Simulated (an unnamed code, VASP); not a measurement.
**NbN: VASP beside the unnamed code**

The input POSCAR:

```
NbN
1.0
    0.0000000000      2.2058451277      2.2058451277
    2.2058451277      0.0000000000      2.2058451277
    2.2058451277      2.2058451277      0.0000000000
Nb N
1 1
Direct
    0.5000000000      0.5000000000      0.5000000000
    0.0000000000      0.0000000000      0.0000000000
```

INCAR.step1

```
SYSTEM = NbN
ALGO = Normal
EDIFF = 1E-5
ENCUT = 660
GGA = PE
GGA_COMPAT = .False.
ISMEAR = -4
LASPH = .True.
LCHARG = .False.
LREAL = .False.
LWAVE = .True.
NBANDS = 16
NELM = 120
PREC = Accurate
SIGMA = 0.15
```

INCAR.step2

```
SYSTEM = NbN
ALGO = Normal
EDIFF = 1E-6
ENCUT = 660
GGA_COMPAT = .False.
ISIF = 2
ISMEAR = -4
ISTART = 1
LASPH = .True.
LCHARG = .False.
LMIXTAU = .True.
LREAL = .False.
LWAVE = .False.
METAGGA = R2SCAN
NBANDS = 16
NELM = 120
PREC = Accurate
SIGMA = 0.15
```

File KPOINTS:

```
k-points
0
Gamma
  24 24 24
  0 0 0
```

Input for the unnamed code:

```yaml
crystal:
  lattice:
    - [0.0, 2.2058451277, 2.2058451277]
    - [2.2058451277, 0.0, 2.2058451277]
    - [2.2058451277, 2.2058451277, 0.0]
  atoms:
    - { symbol: Nb, position: [0.5, 0.5, 0.5] }
    - { symbol: "N", position: [0.0, 0.0, 0.0] }
basis:
  ecutwfc: 500
kpoints:
  mp_grid: { grid: [24, 24, 24] }
hamiltonian:
  xc: r2scan
scf:
  occupations: { method: tetrahedron_uncorrected }
output:
  forces: true
  eigenvalues: true
  stress: true
```

Alike in both runs: task single point; functional r2SCAN; k mesh 24 × 24 × 24; no spin polarisation.

```csv
,VASP,unnamed code
version,VASP 6.6.1,unnamed code
potentials or method,"VASP PAW PBE potentials, release 64 (Nb_sv, N)","scalar-relativistic, plane waves, PAW"
plane-wave cutoff (eV),660,500
occupations,tetrahedron,tetrahedron-uncorrected
valence electrons in the cell,18,18
```

|  | VASP | unnamed code | unnamed code less VASP |
| --- | --- | --- | --- |
| gap on the k mesh at the Fermi level (eV) | none | none | - |
| pressure (GPa) | 0.1 | 0.1 | -0.02 |

VASP's potentials were made for PBE, not for r2SCAN. A gap of «none» marks a metal or a gap that the smearing closes. The unnamed code's warnings: band table not solved further.

Time and hardware:

|  | VASP | unnamed code |
| --- | --- | --- |
| wall time | not given | 18 s |
| run on | 1 core | 1 thread |
| processor | virtual AMD Turin | Arm Neoverse V1 |
| launch command | `mpirun -np 1 vasp_std > vasp.out` | `dft run input.yaml --threads 1 --pin off --max-ram 2560MiB --backend cpu --events-out ev --progress --plain --runs-dir out` |

Each time is that of a single run on a shared host, so it is rough. A time includes anything else that the run computed. The unnamed code was a development build. These times show the scale of the cost.
